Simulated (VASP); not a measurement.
Here is a VASP 6.6.1 calculation.

The input INCAR:

```
PREC     = Accurate       # precision mode
ENCUT    = 500            # plane-wave cutoff, eV
EDIFF    = 1E-6           # SCF threshold, eV
ISMEAR   = 0              # smearing method
SIGMA    = 0.1            # smearing width, eV
LREAL    = False          # projectors in reciprocal space
LASPH    = True           # aspherical terms in the spheres
NELM     = 120            # most SCF steps
ALGO     = Normal         # electronic algorithm
ISIF     = 2              # what is computed and relaxed
LWAVE    = False          # write WAVECAR
LCHARG   = False          # write CHGCAR
GGA      = PE             # functional
NBANDS   = 33             # bands
GGA_COMPAT= False
```

KPOINTS

```
Automatic mesh
0
Gamma
  8 8 8
```

POSCAR

```
Sc4Te
1.0
    5.1920375945      0.0000000000      0.0000000000
    0.0000000000      5.1920375945      0.0000000000
    0.0000000000      0.0000000000      5.1920375945
Sc Te
4 1
Direct
    0.0000000000      0.5000000000      0.5000000000
    0.5000000000      0.0000000000      0.5000000000
    0.5000000000      0.5000000000      0.0000000000
    0.5000000000      0.5000000000      0.5000000000
    0.0000000000      0.0000000000      0.0000000000
```

Potentials or basis: VASP PAW PBE potentials, release 64 (Sc_sv, Te).

The run is started by

```sh
$ cat potpaw_PBE.64/Sc_sv/POTCAR potpaw_PBE.64/Te/POTCAR > POTCAR
$ mpirun -np 1 vasp_std > vasp.out
```

Problem. Predict the pressure.

Solution. 0.1 GPa.

Problem. Predict the band gap on the k mesh.

Solution. Zero (bands 25 and 26 overlap by 1.81 eV).

Caveat: spin-orbit coupling is left out, which moves the levels of the heavy elements.

Cost: the PBE single point behind this (5 atoms in its input) needed 3.2 min of wall time on one MPI rank of Intel Xeon 8481C. The host was shared, so the time is rough.
